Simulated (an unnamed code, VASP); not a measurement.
# In5Sb2As3 in VASP and in the unnamed code

INCAR

```
PREC = Accurate ; ENCUT = 520
EDIFF = 1E-7 ; ISMEAR = 0
SIGMA = 0.1 ; LREAL = False
LASPH = True ; NELM = 100
ALGO = Normal ; ISIF = 2
LWAVE = False ; LCHARG = False
GGA = PE ; NBANDS = 56
```

KPOINTS

```
regular mesh
0
Gamma
  2 6 2
```

File POSCAR:

```
In5Sb2As3
1.0
    8.1865702400      0.0000000000      0.0000000000
    0.0000000000      3.0979619000      0.0000000000
   -2.4395327000      0.0000000000     10.2256677800
In Sb As
5 2 3
Direct
    0.8000000000      0.0000000000      0.7000000000
    0.6000000000      0.0000000000      0.9000000000
    0.4000000000      0.0000000000      0.1000000000
    0.2000000000      0.0000000000      0.3000000000
    0.0000000000      0.0000000000      0.5000000000
    0.3000000000      0.2500000000      0.7000000000
    0.7000000000      0.2500000000      0.3000000000
    0.5000000000      0.2500000000      0.5000000000
    0.1000000000      0.2500000000      0.9000000000
    0.9000000000      0.2500000000      0.1000000000
```

Input for the unnamed code:

```yaml
crystal:
  lattice:
    - [8.18657024, 0.0, 0.0]
    - [0.0, 3.0979619, 0.0]
    - [-2.4395327, 0.0, 10.22566778]
  atoms:
    - { symbol: In, position: [0.8, 0.0, 0.7] }
    - { symbol: In, position: [0.6, 0.0, 0.9] }
    - { symbol: In, position: [0.4, 0.0, 0.1] }
    - { symbol: In, position: [0.2, 0.0, 0.3] }
    - { symbol: In, position: [0.0, 0.0, 0.5] }
    - { symbol: Sb, position: [0.3, 0.25, 0.7] }
    - { symbol: Sb, position: [0.7, 0.25, 0.3] }
    - { symbol: As, position: [0.5, 0.25, 0.5] }
    - { symbol: As, position: [0.1, 0.25, 0.9] }
    - { symbol: As, position: [0.9, 0.25, 0.1] }
basis:
  ecutwfc: 420
kpoints:
  mp_grid: { grid: [2, 6, 2] }
hamiltonian:
  xc: pbe
scf:
  occupations: { method: gaussian, width: 0.1 }
  lower_state_search: "off"
output:
  forces: true
  stress: true
  eigenvalues: true
```

Alike in both runs: task single point; functional PBE; k mesh 2 × 6 × 2; occupations gaussian, width 0.1 eV; no spin polarisation.

```csv
,VASP,unnamed code
version,VASP 6.6.1,unnamed code
potentials or method,"VASP PAW PBE potentials, release 64 (In_d, Sb, As)","scalar-relativistic, plane waves, PAW"
plane-wave cutoff (eV),520,420
valence electrons in the cell,90,140
```

```tsv
	VASP	unnamed code	unnamed code less VASP
gap on the k mesh at the Fermi level (eV)	none	none	-
pressure (GPa)	1.2	1.2	+0.01
traceless stress, the component that is largest in VASP (GPa)	-2.80	-2.80	+0.003
rms of the force components (eV/Å)	0.191	0.191	+0.0004
```

Atom by atom the forces differ by 0.001 eV/Å (rms over components). A gap of «none» marks a metal or a gap that the smearing closes. VASP's potentials hold 90 valence electrons a cell and the unnamed code's 140, so a difference there can come from the potentials and not from the codes.

The k mesh is coarse, so the values compare programs but aren't converged. Spin-orbit coupling is off throughout.

How long it took:

- unnamed code: 15 s of wall time on 4 threads of an Arm Neoverse N1, started by `dft run input.yaml --threads 4 --pin off --max-ram 8192MiB --backend cpu --events-out ev --progress --plain --runs-dir out`.

Each run was timed once on a host shared with other jobs, which can slow it. A run may also have computed things that aren't shown. The unnamed code was a development build. These times show the scale of the cost.
